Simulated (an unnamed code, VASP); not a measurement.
**WC in VASP and in the unnamed code**

```
CELL_PARAMETERS angstrom
1.64035 -2.11804 0.00000
1.64035 2.11804 0.00000
0.00000 0.00000 4.30942
ATOMIC_POSITIONS crystal
W 0.50000 0.50000 0.50000
C 0.00000 0.00000 0.00000
```

Alike in both runs: task relaxation of cell and atoms; functional PBE; k mesh 10 × 10 × 6; occupations fermi-dirac, width 0.05 eV; no spin polarisation.

|  | VASP | unnamed code |
| --- | --- | --- |
| version | VASP 6.6.1 | unnamed code |
| potentials or method | VASP PAW PBE potentials, release 64 (W_sv, C) | unnamed-code PAW |
| plane-wave cutoff (eV) | 600 | 420 |
| valence electrons in the cell | 18 | 18 |

The unnamed code gave:

```
gap on the k mesh at the Fermi level, each at its own relaxed structure (eV) : none
relaxed volume (Å³/atom)                                                     : 11.80
relaxed cell length with the largest relative difference (Å)                 : 3.037
```

Problem. Which values does VASP return?

Solution. gap on the k mesh at the Fermi level, each at its own relaxed structure (eV): none; relaxed volume (Å³/atom): 11.79; relaxed cell length with the largest relative difference (Å): 3.031.

A gap of «none» marks a metal or a gap that the smearing closes.

Neither program's run includes spin-orbit coupling. Noted on VASP's run: the volume moved by over 15 %. Noted on the unnamed code's run: the volume moved by over 15 %; the plane-wave basis is chosen anew once the cell has moved, so the energies of steps on either side of that aren't comparable.

Time and hardware:

|  | VASP | unnamed code |
| --- | --- | --- |
| wall time | not given | 25 s |
| run on | 1 core | 2 threads |
| processor | Intel Xeon Platinum 8488C (Sapphire Rapids) | Arm Neoverse V2 |
| launch command | `mpirun -np 1 vasp_std > vasp.out` | `dft run input.yaml --threads 2 --pin off --max-ram 5632MiB --backend cpu --events-out ev --progress --plain --runs-dir out` |

Each time is that of a single run on a shared host, so it is rough. The unnamed code's time covers its whole relaxation, of 20 steps. The unnamed code was a development build.
